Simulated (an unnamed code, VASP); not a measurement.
# BaF2 in VASP and in the unnamed code

POSCAR

```
BaF2
1.0
    0.0000000000      3.0042488586      3.1884275227
    3.0042488586      0.0000000000      3.1884275227
    3.0042488586      3.0042488586      0.0000000000
Ba F
1 2
Direct
    0.0000000000      0.0000000000      0.0000000000
    0.2500000000      0.2500000000      0.2500000000
    0.7500000000      0.7500000000      0.7500000000
```

INCAR.step1

```
SYSTEM = BaF2
  PREC = Accurate
  ENCUT = 520
  ISMEAR = 0
  SIGMA = 0.01
  LREAL = .False.
  LASPH = .True.
  NELM = 100
  NBANDS = 19
  GGA = PE
  ALGO = Normal
  EDIFF = 1E-4
  LWAVE = .True.
  LCHARG = .False.
```

File INCAR.step2:

```
SYSTEM = BaF2
  PREC = Accurate
  ENCUT = 520
  EDIFF = 1E-6
  ISMEAR = 0
  SIGMA = 0.01
  LREAL = .False.
  LASPH = .True.
  NELM = 100
  ALGO = Normal
  ISIF = 2
  LWAVE = .False.
  LCHARG = .False.
  METAGGA = R2SCAN
  LMIXTAU = .True.
  NBANDS = 19
  ISTART = 1
```

File KPOINTS:

```
Automatic mesh
0
Gamma
  8 8 8
  0 0 0
```

Input for the unnamed code:

```yaml
crystal:
  lattice:
    - [0.0, 3.0042488586, 3.1884275227]
    - [3.0042488586, 0.0, 3.1884275227]
    - [3.0042488586, 3.0042488586, 0.0]
  atoms:
    - { symbol: Ba, position: [0.0, 0.0, 0.0] }
    - { symbol: F, position: [0.25, 0.25, 0.25] }
    - { symbol: F, position: [0.75, 0.75, 0.75] }
kpoints:
  mp_grid: { grid: [8, 8, 8] }
  band_path:
    path:
      - [0.0, 0.0, 0.0]
      - [0.5, 0.0, 0.5]
      - [0.625, 0.25, 0.625]
      - [0.375, 0.375, 0.75]
      - [0.5, 0.5, 0.5]
      - [0.5, 0.25, 0.75]
      - [-0.09375, 0.166667, -0.260417]
    npoints: 1
hamiltonian:
  xc: r2scan
scf:
  occupations: { method: fixed }
  n_extra_bands: 4
output:
  forces: true
  stress: true
  eigenvalues: true
```

Change from the starting cell: epitaxial_xy strain -3.0%.

Alike in both runs: task single point; functional r2SCAN; k mesh 8 × 8 × 8; no spin polarisation.

|  | VASP | unnamed code |
| --- | --- | --- |
| version | VASP 6.6.1 | unnamed code |
| potentials or method | VASP PAW PBE potentials, release 64 (Ba_sv, F) | plane waves, PAW |
| plane-wave cutoff (eV) | 520 | 500 |
| occupations | gaussian, width 0.01 eV | fixed |
| valence electrons in the cell | 24 | 24 |

The unnamed code gave:

| Property | Result |
| --- | --- |
| gap on the k mesh at the Fermi level (eV) | 7.46 |
| pressure (GPa) | 2.0 |
| traceless stress, the component that is largest in VASP (GPa) | -1.99 |

Which values does VASP return?

gap on the k mesh at the Fermi level (eV): 7.37; pressure (GPa): 3.2; traceless stress, the component that is largest in VASP (GPa): -1.92.

VASP's potentials were made for PBE, not for r2SCAN.

Neither program's run includes spin-orbit coupling.

Run times:

|  | VASP | unnamed code |
| --- | --- | --- |
| wall time | not given | 3.7 s |
| run on | 1 core | 2 threads |
| processor | AMD EPYC 7R13 (Zen 3) | AMD EPYC 7R13 (Zen 3) |
| launch command | `mpirun -np 1 vasp_std > vasp.out` | `dft run input.yaml --threads 2 --pin off --max-ram 29491MiB --backend cpu --events-out ev --progress --plain --runs-dir out` |

Each time is that of a single run on a shared host, so it is rough. A run may also have computed things that aren't shown. The unnamed code was a development build. These times show the scale of the cost.
